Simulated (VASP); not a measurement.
A run of VASP 6.6.1 is set up as follows.

The input INCAR:

```
SYSTEM = HfGe
PREC = Accurate
ENCUT = 520
EDIFF = 1E-6
ISMEAR = -1
SIGMA = 0.05
LREAL = .FALSE.
LASPH = .TRUE.
NELM = 100
ALGO = Normal
ISIF = 2
LWAVE = .FALSE.
LCHARG = .TRUE.
GGA = PE
LELF = .TRUE.
LVHAR = .TRUE.
NBANDS = 19
```

The input KPOINTS:

```
Automatic mesh
0
G
  8 8 8
  0 0 0
```

Contents of POSCAR:

```
HfGe
1.0
    3.5008378700      0.0000000000      0.0000000000
    0.0000000000      3.5008378700      0.0000000000
    0.0000000000      0.0000000000      3.5008378700
Hf Ge
1 1
Direct
   -0.0100570000     -0.0126040000     -0.0007210000
    0.5114190000      0.5098290000      0.4959020000
```

Potentials or basis: VASP PAW PBE potentials, release 64 (Hf_pv, Ge_d).

The run is started by

```console
$ cat potpaw_PBE.64/Hf_pv/POTCAR potpaw_PBE.64/Ge_d/POTCAR > POTCAR
$ mpirun -np 1 vasp_std > vasp.out
```

**Question.** What does it give for the largest force?

**Answer.** 0.190 eV/Å.

**Question.** Estimate the band gap on the k mesh.

**Answer.** Zero (band 12 reaches 6.99 eV, above the bottom of band 13 at 5.06 eV).

Stress tensor (GPa, compression positive):
```
-11.45   0.05  -0.01
  0.05 -11.49  -0.01
 -0.01  -0.01 -11.02
```

Caveat: the cell differs from its parent crystal (atoms moved at random); spin-orbit coupling is left out, which moves the levels of the heavy elements.

Cost: the PBE single point behind this (2 atoms in its input) took 68 s of wall time on one MPI rank of Intel Xeon 6975P-C (Granite Rapids). The host was shared, so the time is rough.
